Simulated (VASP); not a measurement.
# SmO3 (P-6m2) in VASP: single point with PBE

Aim: the single point of SmO3 with PBE.

Everything below comes from runs of VASP 6.6.1. Logs are shortened: lines on timing, memory, paths and dates and some standing lists are left out, and cuts for length are marked.

### Step 1. The cell of the first run

It takes space group P-6m2 (No. 187, hexagonal). Conventional cell: a = 4.094 Å, b = 4.094 Å, c = 4.469 Å, α = 90.00°, β = 90.00°, γ = 120.00°. Sm (site symmetry -6m2) has 8 O at 2.23 to 2.48 Å within 3.0 Å. O (site symmetry -6m2) has 2 Sm at 2.23 Å and 6 O at 2.80 Å within 3.0 Å. O (site symmetry 3m) has 1 O at 1.48 Å within 2.0 Å.

### Step 2. Single point, PBE

POSCAR

```
SmO3
1.0
    4.0938180076      0.0000000000      0.0000000000
   -2.0469090038      3.5453503930      0.0000000000
    0.0000000000      0.0000000000      4.4692744742
Sm O
1 3
Direct
    0.3333333333      0.6666666667      0.5000000000
    0.3333333333      0.6666666667      0.0000000000
    0.6666666667      0.3333333333      0.6651969330
    0.6666666667      0.3333333333      0.3348030670
```

INCAR.step1

```
SYSTEM = SmO3
  ALGO = Normal
  EDIFF = 1E-6
  ENCUT = 520
  GGA = PE
  ISIF = 2
  ISMEAR = 0
  LASPH = .TRUE.
  LCHARG = .TRUE.
  LMAXMIX = 6
  LREAL = .FALSE.
  LWAVE = .FALSE.
  NBANDS = 25
  NELM = 100
  PREC = Accurate
  SIGMA = 0.1
```

KPOINTS.step1

```
k-points
0
G
  12 12 10
  0 0 0
```

INCAR.step2

```
SYSTEM = SmO3
  ALGO = Normal
  EDIFF = 1E-6
  ENCUT = 520
  GGA = PE
  ICHARG = 11
  ISIF = 2
  ISMEAR = -5
  LASPH = .TRUE.
  LCHARG = .FALSE.
  LMAXMIX = 6
  LORBIT = 10
  LREAL = .FALSE.
  LWAVE = .FALSE.
  NEDOS = 2001
  NELM = 100
  PREC = Accurate
  SIGMA = 0.1
```

KPOINTS.step2

```
k-points
0
G
  18 18 15
  0 0 0
```

Potentials or basis: VASP PAW PBE potentials, release 64 (Sm, O).

Started as:

```console
$ cat potpaw_PBE.64/Sm/POTCAR potpaw_PBE.64/O/POTCAR > POTCAR
$ cp INCAR.step1 INCAR
$ cp KPOINTS.step1 KPOINTS
$ mpirun -np 1 vasp_std > vasp.out
$ cp INCAR.step2 INCAR
$ cp KPOINTS.step2 KPOINTS
$ mpirun -np 1 vasp_std > vasp.out
```

OUTCAR:

```text
SYSTEM = SmO3
   EDIFF = 1E-6
   ENCUT = 520
   GGA = PE
   ICHARG = 11
   ISIF = 2
   ISMEAR = -5
   LASPH = .TRUE.
   LORBIT = 10
   LREAL = .FALSE.
   NELM = 100
   PREC = Accurate

 ion  position               nearest neighbor table
   1  0.333  0.667  0.500-   2 2.23   2 2.23   3 2.48   4 2.48   3 2.48   4 2.48   4 2.48   3 2.48

   2  0.333  0.667  0.000-   1 2.23   1 2.23
   3  0.667  0.333  0.665-   4 1.48   1 2.48   1 2.48   1 2.48
   4  0.667  0.333  0.335-   3 1.48   1 2.48   1 2.48   1 2.48

  LATTYP: Found a hexagonal cell.
 ALAT       =     4.0938180076
 C/A-ratio  =     1.0917130331

  Lattice vectors:

 A1 = (   4.0938180076,   0.0000000000,   0.0000000000)
 A2 = (  -2.0469090038,   3.5453503930,   0.0000000000)
 A3 = (   0.0000000000,   0.0000000000,   4.4692744742)

Analysis of symmetry for initial positions (statically):
=====================================================================
 Subroutine PRICEL returns:
 Original cell was already a primitive cell.

 Routine SETGRP: Setting up the symmetry group for a
 hexagonal supercell.

 Subroutine GETGRP returns: Found 12 space group operations
 (whereof 12 operations were pure point group operations)
 out of a pool of 24 trial point group operations.

The static configuration has the point symmetry D_3h.

Analysis of symmetry for dynamics (positions and initial velocities):
=====================================================================
 Subroutine PRICEL returns:
 Original cell was already a primitive cell.

 Routine SETGRP: Setting up the symmetry group for a
 hexagonal supercell.

 Subroutine GETGRP returns: Found 12 space group operations
 (whereof 12 operations were pure point group operations)
 out of a pool of 24 trial point group operations.

The dynamic configuration has the point symmetry D_3h.

 Subroutine INISYM returns: Found 12 space group operations
 (whereof 12 operations are pure point group operations),
 and found     1 'primitive' translations

----------------------------------------------------------------------------------------

                                     Primitive cell

  volume of cell :      64.8671

  direct lattice vectors                    reciprocal lattice vectors
     4.093818008  0.000000000  0.000000000     0.244270751  0.141029784  0.000000000
    -2.046909004  3.545350393  0.000000000     0.000000000  0.282059568  0.000000000
     0.000000000  0.000000000  4.469274474     0.000000000  0.000000000  0.223749963

  length of vectors
     4.093818008  4.093818008  4.469274474     0.282059568  0.282059568  0.223749963

  position of ions in fractional coordinates (direct lattice)
     0.333333333  0.666666667  0.500000000
     0.333333333  0.666666667  0.000000000
     0.666666667  0.333333333  0.665196933
     0.666666667  0.333333333  0.334803067

  ion indices of the primitive-cell ions
   primitive index   ion index
                 1           1
                 2           2
                 3           3
                 4           4

----------------------------------------------------------------------------------------

 KPOINTS: k-points

Automatic generation of k-mesh.
 Grid dimensions read from file:
 generate k-points for:   18   18   15

 Generating k-lattice:

  Cartesian coordinates                     Fractional coordinates (reciprocal lattice)
     0.013570597  0.007834988  0.000000000     0.055555556  0.000000000  0.000000000
     0.000000000  0.015669976  0.000000000     0.000000000  0.055555556  0.000000000
     0.000000000  0.000000000  0.014916664     0.000000000  0.000000000  0.066666667

  Length of vectors
     0.015669976  0.015669976  0.014916664

  Shift w.r.t. Gamma in fractional coordinates (k-lattice)
     0.000000000  0.000000000  0.000000000

 TETIRR: Found   4782 inequivalent tetrahedra from    29160

 Subroutine IBZKPT returns following result:
 ===========================================

 Found    296 irreducible k-points:

 Following reciprocal coordinates:
            Coordinates               Weight
  0.000000  0.000000  0.000000      1.000000
  0.055556 -0.000000  0.000000      6.000000
  0.111111 -0.000000  0.000000      6.000000
  0.166667 -0.000000  0.000000      6.000000
  0.222222 -0.000000  0.000000      6.000000
  0.277778 -0.000000  0.000000      6.000000
[... 16 lines left out ...]
  0.333333  0.111111  0.000000     12.000000
  0.388889  0.111111  0.000000     12.000000
 [... further k-points ...]
   k-points           NKPTS =    296   k-points in BZ     NKDIM =    296   number of bands    NBANDS=     21
   number of dos      NEDOS =   2001   number of ions     NIONS =      4
   total plane-waves  NPLWV =  32400
   dimension x,y,z NGX =    30 NGY =   30 NGZ =   36
   dimension x,y,z NGXF=    60 NGYF=   60 NGZF=   72
   ions per type =               1   3
   NGX,Y,Z   is equivalent  to a cutoff of  12.18, 12.18, 13.39 a.u.
   NGXF,Y,Z  is equivalent  to a cutoff of  24.37, 24.37, 26.78 a.u.
 SYSTEM =  SmO3
   PREC   = accura    normal or accurate (medium, high low for compatibility)
   ISTART =      0    job   : 0-new  1-cont  2-samecut
   ICHARG =     11    charge: 1-file 2-atom 10-const
   ISPIN  =      1    spin polarized calculation?
   LNONCOLLINEAR =      F non collinear calculations
   LSORBIT =      F    spin-orbit coupling
   LASPH  =      T    aspherical Exc in radial PAW
   ENCUT  =  520.0 eV  38.22 Ry    6.18 a.u.   7.61  7.61  8.31*2*pi/ulx,y,z
   NELM   =    100;   NELMIN=  2; NELMDL=  0     # of ELM steps
   EDIFF  = 0.1E-05   stopping-criterion for ELM
   LREAL  =      F    real-space projection
   EDIFFG = 0.1E-04   stopping-criterion for IOM
   NSW    =      0    number of steps for IOM
   IBRION =     -1    ionic relax: 0-MD 1-quasi-New 2-CG
   NFREE  =      0    steps in history (QN), initial steepest desc. (CG)
   ISIF   =      2    stress and relaxation
   ISYM   =      2    0-nonsym 1-usesym 2-fastsym
   POTIM  = 0.5000    time-step for ionic-motion
   TEBEG  =    0.0;   TEEND  =   0.0 temperature during run
   PSTRESS=    0.0 pullay stress
   NELECT =      34.0000    total number of electrons
   NUPDOWN=      -1.0000    fix difference up-down
   EMIN   =  10.00;   EMAX   =-10.00  energy-range for DOS
   EFERMI =   0.00;   METHOD = LEGACY
   ISMEAR =    -5;   SIGMA  =   0.10  broadening in eV -4-tet -1-fermi 0-gaus
   EFERMI_NEDOS =   21; number of points for ismear=-14 and -15
   IALGO  =     38    algorithm
   IMIX   =      4    mixing-type and parameters
     AMIX     =   0.40;   BMIX     =  1.00
     AMIX_MAG =   1.60;   BMIX_MAG =  1.00
  volume/ion in A,a.u.               =      16.22       109.44
  Fermi-wavevector in a.u.,A,eV,Ry     =   1.319956  2.494356 23.705223  1.742285
  Thomas-Fermi vector in A             =   2.449817
   LORBIT       =     10    0 simple, 1 ext, 2 COOP (PROOUT), +10 PAW based schemes
   GGA     = PE    functional components
   LHFCALC =     F    Hartree Fock is set to
   AEXX    =    0.0000 exact exchange contribution
   IVDW    =     0    specifies the selected vdW correction
   LEPSILON=     F    determine dielectric tensor
   LRPA    =     F    only Hartree local field effects (RPA)
 non-spin polarized calculation
 Fermi weights with tetrahedron method with Bloechl corrections
  energy-cutoff  :      520.00
  volume of cell :       64.87
 maximum number of plane-waves:      1775

 number of electron      34.0000013 magnetization

 Free energy of the ion-electron system (eV)
  ---------------------------------------------------
  ext. energy  EPLUGINS =         0.00000000
  ---------------------------------------------------
  free energy    TOTEN  =       -26.38982098 eV

  energy without entropy =      -26.38982098  energy(sigma->0) =      -26.38982098

 E-fermi :   1.0382     XC(G=0):  -9.3328

 val. band max:        1.0389733804   @ k =   0.2778   0.2778   0.0667
 cond. band min:       1.0375405573   @ k =   0.4444   0.0556   0.4000
 fundamental gap:     -0.0014328231
 Fermi energy:         1.0381732671

 k-point     1 :       0.0000    0.0000    0.0000
  band No.  band energies     occupation
      1     -37.9320      2.00000
      2     -21.2026      2.00000
      3     -17.7754      2.00000
      4     -17.5119      2.00000
      5     -17.5119      2.00000
      6     -15.3394      2.00000
[... 13 lines left out ...]
     20       1.3473      0.00000
     21       1.3473      0.00000

 k-point     2 :       0.0556   -0.0000    0.0000
  band No.  band energies     occupation
      1     -37.9312      2.00000
      2     -21.2227      2.00000
      3     -17.7703      2.00000
      4     -17.5152      2.00000
      5     -17.4894      2.00000
      6     -15.3383      2.00000
[... 13 lines left out ...]
     20       1.3434      0.00000
     21       1.3487      0.00000

 k-point     3 :       0.1111   -0.0000    0.0000
  band No.  band energies     occupation
      1     -37.9288      2.00000
      2     -21.2789      2.00000
      3     -17.7555      2.00000
      4     -17.5245      2.00000
      5     -17.4260      2.00000
      6     -15.3347      2.00000
[... 13 lines left out ...]
     20       1.3334      0.00000
     21       1.3526      0.00000
[... 457 lines left out ...]
 k-point    23 :       0.3333    0.1111    0.0000
  band No.  band energies     occupation
      1     -37.9069      2.00000
      2     -21.7263      2.00000
      3     -17.6412      2.00000
      4     -17.6098      2.00000
      5     -16.8856      2.00000
      6     -15.3025      2.00000
[... 13 lines left out ...]
     20       1.2917      0.00000
     21       1.3681      0.00000

 k-point    24 :       0.3889    0.1111    0.0000
  band No.  band energies     occupation
      1     -37.9047      2.00000
      2     -21.7664      2.00000
      3     -17.6533      2.00000
      4     -17.5940      2.00000
      5     -16.8363      2.00000
      6     -15.2994      2.00000
[... 13 lines left out ...]
     20       1.2939      0.00000
     21       1.3684      0.00000

 [... further k-points ...]

------------------------ aborting loop because EDIFF is reached ----------------------------------------

  FORCE on cell =-STRESS in cart. coord.  units (eV):
  Direction    XX          YY          ZZ          XY          YZ          ZX
  --------------------------------------------------------------------------------------
  -------------------------------------------------------------------------------------
  Total       -2.7159300     -2.7159300     -4.9666989     -0.0000000      0.0000000      0.0000000
  in kB      -67.0817579    -67.0817579   -122.6743283     -0.0000000      0.0000000      0.0000000
  external PRESSURE =     -85.6126147 kB  Pullay stress =       0.0000000 kB

 VOLUME and BASIS-vectors are now :
 -----------------------------------------------------------------------------
  energy-cutoff  :      520.00
  volume of cell :       64.87
      direct lattice vectors                 reciprocal lattice vectors
     4.093818008  0.000000000  0.000000000     0.244270751  0.141029784  0.000000000
    -2.046909004  3.545350393  0.000000000     0.000000000  0.282059568  0.000000000
     0.000000000  0.000000000  4.469274474     0.000000000  0.000000000  0.223749963

 POSITION                                       TOTAL-FORCE (eV/Angst)
 -----------------------------------------------------------------------------------
     -0.00000      2.36357      2.23464         0.000000     -0.000000      0.000000
     -0.00000      2.36357      0.00000        -0.000000      0.000000      0.000000
      2.04691      1.18178      2.97295        -0.000000      0.000000     -0.445183
      2.04691      1.18178      1.49633        -0.000000      0.000000      0.445183
 -----------------------------------------------------------------------------------
    total drift:                                0.003208     -0.001852     -0.000000

  FREE ENERGIE OF THE ION-ELECTRON SYSTEM (eV)
  ---------------------------------------------------
  free  energy   TOTEN  =       -26.3898209837 eV

  energy  without entropy=      -26.3898209837  energy(sigma->0) =      -26.38982098

 total charge

# of ion       s       p       d       f       tot
--------------------------------------------------
    1        2.004   5.619   0.529   5.222  13.374
    2        1.587   3.276   0.000   0.000   4.863
    3        1.604   3.273   0.000   0.000   4.877
    4        1.604   3.273   0.000   0.000   4.877
--------------------------------------------------
tot          6.798  15.441   0.529   5.222  27.990
```

Wall time 16 min (1 thread of Intel Xeon 6975P-C (Granite Rapids), shared host); peak memory 0.54 GiB.

Results:

- Valence electrons inside the program's atomic spheres: Sm 13.37; O 4.86, 4.88 (each value once)

Caveat: spin-orbit coupling is left out, which moves the levels of the heavy elements; the run has no spin polarisation; semilocal functionals describe open f shells poorly, which spoils levels, moments and volumes; tetrahedron occupations give inexact forces and stress in metals.
